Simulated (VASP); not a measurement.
# Bi2Se3 in VASP: notebook

The runs below take Bi2Se3 through single point, with LDA.

Program: VASP 6.6.1. These are calculated values, not measurements. Logs are shortened: lines on timing, memory, paths and dates and some standing lists are left out, and cuts for length are marked.

**1. The cell of the first run**

The cell holds a sheet with vacuum, 5 atoms: a = 4.140 Å, b = 4.140 Å, c = 21.020 Å, α = 90.00°, β = 90.00°, γ = 120.00°.

**2. Single point, LDA**

INCAR

```
SYSTEM = Bi2Se3
PREC     = Accurate       ! precision mode
ENCUT    = 400            ! plane-wave cutoff, eV
EDIFF    = 1E-6           ! SCF threshold, eV
ISMEAR   = 0              ! smearing method
SIGMA    = 0.03           ! smearing width, eV
LREAL    = .FALSE.        ! projectors in reciprocal space
LASPH    = .TRUE.         ! aspherical terms in the spheres
NELM     = 120            ! most SCF steps
ALGO     = Normal         ! electronic algorithm
ISIF     = 2              ! what is computed and relaxed
LWAVE    = .FALSE.        ! write WAVECAR
LCHARG   = .TRUE.         ! write CHGCAR
LDIPOL   = .TRUE.       
IDIPOL   = 3            
DIPOL    = 0.5 0.5 0.500
GGA      = CA             ! functional
LELF     = .TRUE.         ! ELF
LVHAR    = .TRUE.       
LVACPOTAV= .TRUE.       
NBANDS   = 32             ! bands
GGA_COMPAT= .FALSE.      
NELMDL   = -8
```

KPOINTS

```
Automatic mesh
0
G
  12 12 1
  0 0 0
```

POSCAR

```
Bi2Se3
1.0
    4.1400000000      0.0000000000      0.0000000000
   -2.0700000000      3.5853451717      0.0000000000
    0.0000000000      0.0000000000     21.0200000000
Se Bi
3 2
Direct
    0.6666670000      0.3333330000      0.3330161751
    0.0000000000      0.0000000000      0.5000000000
    0.3333330000      0.6666670000      0.6669838249
    0.3333330000      0.6666670000      0.4081826832
    0.6666670000      0.3333330000      0.5918173168
```

Potentials or basis: VASP PAW LDA potentials, release 64 (Se, Bi_d).

Started as:

```
$ cat potpaw_LDA.64/Se/POTCAR potpaw_LDA.64/Bi_d/POTCAR > POTCAR
$ mpirun -np 1 vasp_std > vasp.out
```

OUTCAR:

```text
SYSTEM = Bi2Se3
   PREC = Accurate
   ENCUT = 400
   EDIFF = 1E-6
   ISMEAR = 0
   LREAL = .FALSE.
   LASPH = .TRUE.
   NELM = 120
   ISIF = 2
   GGA = CA
   NELMDL = -8

 ion  position               nearest neighbor table
   1  0.667  0.333  0.333-   4 2.87   4 2.87   4 2.87
   2  0.000  0.000  0.500-   4 3.07   5 3.07   5 3.07   4 3.07   5 3.07   4 3.07
   3  0.333  0.667  0.667-   5 2.87   5 2.87   5 2.87
   4  0.333  0.667  0.408-   1 2.87   1 2.87   1 2.87   2 3.07   2 3.07   2 3.07
   5  0.667  0.333  0.592-   3 2.87   3 2.87   3 2.87   2 3.07   2 3.07   2 3.07

  LATTYP: Found a hexagonal cell.
 ALAT       =     4.1400000000
 C/A-ratio  =     5.0772946860

  Lattice vectors:

 A1 = (   4.1400000000,   0.0000000000,   0.0000000000)
 A2 = (  -2.0700000000,   3.5853451717,   0.0000000000)
 A3 = (   0.0000000000,   0.0000000000,  21.0200000000)

Analysis of symmetry for initial positions (statically):
=====================================================================
 Subroutine PRICEL returns:
 Original cell was already a primitive cell.

 Routine SETGRP: Setting up the symmetry group for a
 hexagonal supercell.

 Subroutine GETGRP returns: Found 12 space group operations
 (whereof 12 operations were pure point group operations)
 out of a pool of 24 trial point group operations.

The static configuration has the point symmetry D_3d.

Analysis of symmetry for dynamics (positions and initial velocities):
=====================================================================
 Subroutine PRICEL returns:
 Original cell was already a primitive cell.

 Routine SETGRP: Setting up the symmetry group for a
 hexagonal supercell.

 Subroutine GETGRP returns: Found 12 space group operations
 (whereof 12 operations were pure point group operations)
 out of a pool of 24 trial point group operations.

The dynamic configuration has the point symmetry D_3d.

 Subroutine INISYM returns: Found 12 space group operations
 (whereof 12 operations are pure point group operations),
 and found     1 'primitive' translations

----------------------------------------------------------------------------------------

                                     Primitive cell

  volume of cell :     312.0068

  direct lattice vectors                    reciprocal lattice vectors
     4.140000000  0.000000000  0.000000000     0.241545894  0.139456587  0.000000000
    -2.070000000  3.585345172  0.000000000     0.000000000  0.278913174  0.000000000
     0.000000000  0.000000000 21.020000000     0.000000000  0.000000000  0.047573739

  length of vectors
     4.140000000  4.140000000 21.020000000     0.278913174  0.278913174  0.047573739

  position of ions in fractional coordinates (direct lattice)
     0.666667000  0.333333000  0.333016175
     0.000000000  0.000000000  0.500000000
     0.333333000  0.666667000  0.666983825
     0.333333000  0.666667000  0.408182683
     0.666667000  0.333333000  0.591817317

  ion indices of the primitive-cell ions
   primitive index   ion index
                 1           1
                 2           2
                 3           3
                 4           4
                 5           5

----------------------------------------------------------------------------------------

 KPOINTS: Automatic mesh

Automatic generation of k-mesh.
 Grid dimensions read from file:
 generate k-points for:   12   12    1

 Generating k-lattice:

  Cartesian coordinates                     Fractional coordinates (reciprocal lattice)
     0.020128824  0.011621382  0.000000000     0.083333333 -0.000000000  0.000000000
     0.000000000  0.023242764  0.000000000     0.000000000  0.083333333  0.000000000
     0.000000000  0.000000000  0.047573739     0.000000000  0.000000000  1.000000000

  Length of vectors
     0.023242764  0.023242764  0.047573739

  Shift w.r.t. Gamma in fractional coordinates (k-lattice)
     0.000000000  0.000000000  0.000000000

 Subroutine IBZKPT returns following result:
 ===========================================

 Found     19 irreducible k-points:

 Following reciprocal coordinates:
            Coordinates               Weight
  0.000000  0.000000  0.000000      1.000000
  0.083333 -0.000000  0.000000      6.000000
  0.166667 -0.000000  0.000000      6.000000
  0.250000  0.000000  0.000000      6.000000
  0.333333 -0.000000  0.000000      6.000000
  0.416667  0.000000  0.000000      6.000000
[... 11 lines left out ...]
  0.333333  0.250000  0.000000     12.000000
  0.333333  0.333333  0.000000      2.000000
   k-points           NKPTS =     19   k-points in BZ     NKDIM =     19   number of bands    NBANDS=     32
   number of dos      NEDOS =    301   number of ions     NIONS =      5
   total plane-waves  NPLWV = 109760
   dimension x,y,z NGX =    28 NGY =   28 NGZ =  140
   dimension x,y,z NGXF=    56 NGYF=   56 NGZF=  280
   ions per type =               3   2
   NGX,Y,Z   is equivalent  to a cutoff of  11.24, 11.24, 11.07 a.u.
   NGXF,Y,Z  is equivalent  to a cutoff of  22.49, 22.49, 22.15 a.u.
 SYSTEM =  Bi2Se3
   PREC   = accura    normal or accurate (medium, high low for compatibility)
   ISTART =      0    job   : 0-new  1-cont  2-samecut
   ICHARG =      2    charge: 1-file 2-atom 10-const
   ISPIN  =      1    spin polarized calculation?
   LNONCOLLINEAR =      F non collinear calculations
   LSORBIT =      F    spin-orbit coupling
   LASPH  =      T    aspherical Exc in radial PAW
   ENCUT  =  400.0 eV  29.40 Ry    5.42 a.u.   6.75  6.75 34.28*2*pi/ulx,y,z
   NELM   =    120;   NELMIN=  2; NELMDL= -8     # of ELM steps
   EDIFF  = 0.1E-05   stopping-criterion for ELM
   LREAL  =      F    real-space projection
   EDIFFG = 0.1E-04   stopping-criterion for IOM
   NSW    =      0    number of steps for IOM
   IBRION =     -1    ionic relax: 0-MD 1-quasi-New 2-CG
   NFREE  =      0    steps in history (QN), initial steepest desc. (CG)
   ISIF   =      2    stress and relaxation
   ISYM   =      2    0-nonsym 1-usesym 2-fastsym
   POTIM  = 0.5000    time-step for ionic-motion
   TEBEG  =    0.0;   TEEND  =   0.0 temperature during run
   PSTRESS=    0.0 pullay stress
   NELECT =      48.0000    total number of electrons
   NUPDOWN=      -1.0000    fix difference up-down
   EMIN   =  10.00;   EMAX   =-10.00  energy-range for DOS
   EFERMI =   0.00;   METHOD = LEGACY
   ISMEAR =     0;   SIGMA  =   0.03  broadening in eV -4-tet -1-fermi 0-gaus
   EFERMI_NEDOS =   21; number of points for ismear=-14 and -15
   IALGO  =     38    algorithm
   IMIX   =      4    mixing-type and parameters
     AMIX     =   0.40;   BMIX     =  1.00
     AMIX_MAG =   1.60;   BMIX_MAG =  1.00
  volume/ion in A,a.u.               =      62.40       421.11
  Fermi-wavevector in a.u.,A,eV,Ry     =   0.877204  1.657675 10.469503  0.769487
  Thomas-Fermi vector in A             =   1.997120
   LORBIT       =      0    0 simple, 1 ext, 2 COOP (PROOUT), +10 PAW based schemes
   GGA     = CA    functional components
   LHFCALC =     F    Hartree Fock is set to
   AEXX    =    0.0000 exact exchange contribution
   IVDW    =     0    specifies the selected vdW correction
   LEPSILON=     F    determine dielectric tensor
   LRPA    =     F    only Hartree local field effects (RPA)
 non-spin polarized calculation
 Gauss-broadening in eV      SIGMA  =   0.03
  energy-cutoff  :      400.00
  volume of cell :      312.01
 maximum number of plane-waves:      5694
 NGX is ok and might be reduce to    28

 number of electron      48.0000005 magnetization

 dipolmoment           0.000000      0.000000     -0.000000 electrons x Angstroem

 Free energy of the ion-electron system (eV)
  ---------------------------------------------------
  ext. energy  EPLUGINS =         0.00000000
  ---------------------------------------------------
  free energy    TOTEN  =       -23.14105416 eV

  energy without entropy =      -23.14105416  energy(sigma->0) =      -23.14105416

 E-fermi :  -1.2675     XC(G=0):  -4.9981

 val. band max:       -1.4344257405   @ k =   0.1667   0.0833   0.0000
 cond. band min:      -0.6513971863   @ k =   0.0000   0.0000   0.0000
 fundamental gap:      0.7830285542
 Fermi energy:        -1.2674743660

 k-point     1 :       0.0000    0.0000    0.0000
  band No.  band energies     occupation
      1     -23.9241      2.00000
      2     -23.9241      2.00000
      3     -23.9222      2.00000
      4     -23.9222      2.00000
      5     -23.9098      2.00000
      6     -23.9074      2.00000
[... 24 lines left out ...]
     31       4.1665      0.00000
     32       4.3205      0.00000

 k-point     2 :       0.0833   -0.0000    0.0000
  band No.  band energies     occupation
      1     -23.9251      2.00000
      2     -23.9229      2.00000
      3     -23.9225      2.00000
      4     -23.9205      2.00000
      5     -23.9088      2.00000
      6     -23.9064      2.00000
[... 24 lines left out ...]
     31       4.2898      0.00000
     32       4.3691      0.00000

 k-point     3 :       0.1667   -0.0000    0.0000
  band No.  band energies     occupation
      1     -23.9280      2.00000
      2     -23.9253      2.00000
      3     -23.9181      2.00000
      4     -23.9162      2.00000
      5     -23.9069      2.00000
      6     -23.9044      2.00000
[... 24 lines left out ...]
     31       4.2979      0.00000
     32       4.5172      0.00000

 k-point     4 :       0.2500    0.0000    0.0000
  band No.  band energies     occupation
      1     -23.9327      2.00000
      2     -23.9292      2.00000
      3     -23.9132      2.00000
      4     -23.9112      2.00000
      5     -23.9091      2.00000
      6     -23.9050      2.00000
[... 24 lines left out ...]
     31       3.7913      0.00000
     32       4.8277      0.00000

 k-point     5 :       0.3333   -0.0000    0.0000
  band No.  band energies     occupation
      1     -23.9379      2.00000
      2     -23.9335      2.00000
      3     -23.9121      2.00000
      4     -23.9108      2.00000
      5     -23.9077      2.00000
      6     -23.9076      2.00000
[... 409 lines left out ...]
     31       3.8295      0.00000
     32       5.5948      0.00000

 k-point    17 :       0.2500    0.2500    0.0000
  band No.  band energies     occupation
      1     -23.9329      2.00000
      2     -23.9302      2.00000
      3     -23.9170      2.00000
      4     -23.9121      2.00000
      5     -23.9065      2.00000
      6     -23.9064      2.00000
[... 24 lines left out ...]
     31       4.8783      0.00000
     32       4.9266      0.00000

 k-point    18 :       0.3333    0.2500    0.0000
  band No.  band energies     occupation
      1     -23.9319      2.00000
      2     -23.9293      2.00000
      3     -23.9197      2.00000
      4     -23.9127      2.00000
      5     -23.9064      2.00000
      6     -23.9041      2.00000
[... 24 lines left out ...]
     31       4.7667      0.00000
     32       5.8444      0.00000

 k-point    19 :       0.3333    0.3333    0.0000
  band No.  band energies     occupation
      1     -23.9277      2.00000
      2     -23.9277      2.00000
      3     -23.9239      2.00000
      4     -23.9142      2.00000
      5     -23.9015      2.00000
      6     -23.9013      2.00000
[... 24 lines left out ...]
     31       5.7939      0.00000
     32       5.7939      0.00000

------------------------ aborting loop because EDIFF is reached ----------------------------------------

  FORCE on cell =-STRESS in cart. coord.  units (eV):
  Direction    XX          YY          ZZ          XY          YZ          ZX
  --------------------------------------------------------------------------------------
  -------------------------------------------------------------------------------------
  Total       -2.3203775     -2.3203775     -2.0967756      0.0000000      0.0000000      0.0000000
  in kB      -11.9153063    -11.9153063    -10.7670943      0.0000000      0.0000000      0.0000000
  external PRESSURE =     -11.5325690 kB  Pullay stress =       0.0000000 kB

 VOLUME and BASIS-vectors are now :
 -----------------------------------------------------------------------------
  energy-cutoff  :      400.00
  volume of cell :      312.01
      direct lattice vectors                 reciprocal lattice vectors
     4.140000000  0.000000000  0.000000000     0.241545894  0.139456587  0.000000000
    -2.070000000  3.585345172  0.000000000     0.000000000  0.278913174  0.000000000
     0.000000000  0.000000000 21.020000000     0.000000000  0.000000000  0.047573739

 POSITION                                       TOTAL-FORCE (eV/Angst)
 -----------------------------------------------------------------------------------
      2.07000      1.19511      7.00000        -0.000000     -0.000000      0.368352
      0.00000      0.00000     10.51000         0.000000      0.000000      0.000000
     -0.00000      2.39023     14.02000         0.000000      0.000000     -0.368352
     -0.00000      2.39023      8.58000         0.000000     -0.000000     -0.145220
      2.07000      1.19511     12.44000        -0.000000      0.000000      0.145220
 -----------------------------------------------------------------------------------
    total drift:                                0.000000     -0.000000      0.000000

  FREE ENERGIE OF THE ION-ELECTRON SYSTEM (eV)
  ---------------------------------------------------
  free  energy   TOTEN  =       -23.1410541615 eV

  energy  without entropy=      -23.1410541615  energy(sigma->0) =      -23.14105416

 vacuum level on the upper side and lower side of the slab         4.751         4.751
```

Run time: 3.4 min. Hardware: 1 thread of Intel Xeon 8481C, shared host; peak memory 0.31 GiB.

Results:

```
Free energy            : -23.1411 eV
Largest force          : 0.368 eV/Å
Band gap on the k mesh : 0.78 eV (least direct gap 1.18 eV)
```

Forces on the atoms (eV/Å):
```
Se   0.000  0.000  0.368
Se   0.000  0.000  0.000
Se   0.000  0.000 -0.368
Bi   0.000  0.000 -0.145
Bi   0.000  0.000  0.145
```

Caveat: spin-orbit coupling is left out, which moves the levels of the heavy elements.

**3. Single point, LDA**

This run uses another cell than the first one.

INCAR, as its differences from that of step 2:

```diff
@@ -12,10 +12,7 @@
 LWAVE    = .FALSE.        ! write WAVECAR
-LCHARG   = .TRUE.         ! write CHGCAR
+LCHARG   = .FALSE.        ! write CHGCAR
 LDIPOL   = .TRUE.       
 IDIPOL   = 3            
-DIPOL    = 0.5 0.5 0.500
+DIPOL    = 0.5 0.5 0.278
 GGA      = CA             ! functional
-LELF     = .TRUE.         ! ELF
-LVHAR    = .TRUE.       
-LVACPOTAV= .TRUE.       
 NBANDS   = 32             ! bands
```

KPOINTS

```
regular mesh
0
G
  12 12 1
  0 0 0
```

POSCAR

```
Bi2Se3
1.0
    4.0779342941      0.0000000000      0.0000000000
   -2.0389671470      3.5315946937      0.0000000000
    0.0000000000      0.0000000000     37.8399999976
Se Bi
3 2
Direct
    0.6666666667      0.3333333333      0.1861657454
    0.0000000000      0.0000000000      0.2777484144
    0.3333333333      0.6666666667      0.3693310834
    0.3333333333      0.6666666667      0.2272422241
    0.6666666667      0.3333333333      0.3282546047
```

Potentials or basis: VASP PAW LDA potentials, release 64 (Se, Bi_d).

Started as:

```
$ cat potpaw_LDA.64/Se/POTCAR potpaw_LDA.64/Bi_d/POTCAR > POTCAR
$ mpirun -np 1 vasp_std > vasp.out
```

Run time: 5.8 min. Hardware: 1 thread of Intel Xeon 8481C, shared host; peak memory 0.46 GiB.

It converged, with:

```yaml
Free_energy: -23.1856 eV
Largest_force: 0.038 eV/Å
Band_gap_on_the_k_mesh: 0.79 eV (least direct gap 1.21 eV)
```

Forces on the atoms (eV/Å):
```
Se   0.000  0.000 -0.038
Se   0.000  0.000  0.000
Se   0.000  0.000  0.038
Bi   0.000  0.000  0.020
Bi   0.000  0.000 -0.020
```

Levels at points of the mesh, in eV from the valence-band top:
```tsv
k point	band 22	band 23	band 24	band 25	band 26	band 27
(0.00, 0.00, 0.00)	-0.71	-0.71	-0.42	0.79	2.12	2.12
(0.50, 0.00, 0.00)	-1.14	-0.89	-0.63	1.61	2.83	2.83
```

Caveat: spin-orbit coupling is left out, which moves the levels of the heavy elements.
